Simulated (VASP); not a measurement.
Set up this calculation in VASP 6.6.1, as the native input.

```
Task                   : single point
Functional             : r2SCAN
Potentials or basis    : VASP PAW PBE potentials, release 64 (H, Ga_d, S)
Cutoff                 : 550 eV
k mesh                 : 6 × 6 × 2
Occupations            : fermi-dirac, width 0.027 eV
Spin                   : no spin polarisation
Dipole correction      : no
Further INCAR settings : ALGO = Normal; EDIFF = 1e-06; NBANDS = 34
```

The system is Ga2HS4.

```
H Ga S
1.0
     3.56771    0.00000    0.00000
    -1.78385    3.08972    0.00000
     0.00000    0.00000   11.77128
H Ga S
1 2 4
Direct
  0.00000 0.00000 0.50000
  0.33333 0.66667 0.21774
  0.66667 0.33333 0.78226
  0.33333 0.66667 0.87126
  0.66667 0.33333 0.12874
  0.33333 0.66667 0.40483
  0.66667 0.33333 0.59517
```

One way to write it, as run:

POSCAR

```
Ga2HS4
1.0
    3.5677066378      0.0000002887      0.0000000000
   -1.7838535689      3.0897244373      0.0000000000
    0.0000000000      0.0000000000     11.7712790000
H Ga S
1 2 4
Direct
    0.0000000000      0.0000000000      0.5000000000
    0.3333333333      0.6666666667      0.2177424359
    0.6666666667      0.3333333333      0.7822575641
    0.3333333333      0.6666666667      0.8712553224
    0.6666666667      0.3333333333      0.1287446776
    0.3333333333      0.6666666667      0.4048275411
    0.6666666667      0.3333333333      0.5951724589
```

INCAR.step1

```
SYSTEM = Ga2HS4
PREC = Accurate ; ENCUT = 550
ISMEAR = -1 ; SIGMA = 0.027
LREAL = .False. ; LASPH = .True.
NELM = 120 ; NBANDS = 34
GGA = PE ; ALGO = Normal
EDIFF = 1E-5 ; LWAVE = .True.
LCHARG = .False. ; GGA_COMPAT = .False.
```

INCAR.step2

```
SYSTEM = Ga2HS4
PREC = Accurate ; ENCUT = 550
EDIFF = 1E-6 ; ISMEAR = -1
SIGMA = 0.027 ; LREAL = .False.
LASPH = .True. ; NELM = 120
ALGO = Normal ; ISIF = 2
LWAVE = .False. ; LCHARG = .False.
METAGGA = R2SCAN ; LMIXTAU = .True.
NBANDS = 34 ; ISTART = 1
GGA_COMPAT = .False.
```

KPOINTS

```
Automatic mesh
0
Gamma
  6 6 2
  0 0 0
```

Potentials or basis: VASP PAW PBE potentials, release 64 (H, Ga_d, S).

Command:

```console
$ cat potpaw_PBE.64/H/POTCAR potpaw_PBE.64/Ga_d/POTCAR potpaw_PBE.64/S/POTCAR > POTCAR
$ cp INCAR.step1 INCAR
$ mpirun -np 1 vasp_std > vasp.out
$ cp INCAR.step2 INCAR
$ mpirun -np 1 vasp_std > vasp.out
```

Results of the run:

```
Pressure               : 0.5 GPa
Largest force          : 0.024 eV/Å
Band gap on the k mesh : zero (an odd number of electrons rules out a gap without spin polarisation)
```

Caveat: the PAW data sets were made with another functional, which shifts forces and pressure a little; an odd number of electrons without spin polarisation forces a metal; a magnetic or distorted state may lie lower.

Run time: 7.2 min on 1 thread of Intel(R) Xeon(R) Processor (Emerald Rapids), on a shared host, peak memory 0.31 GiB.
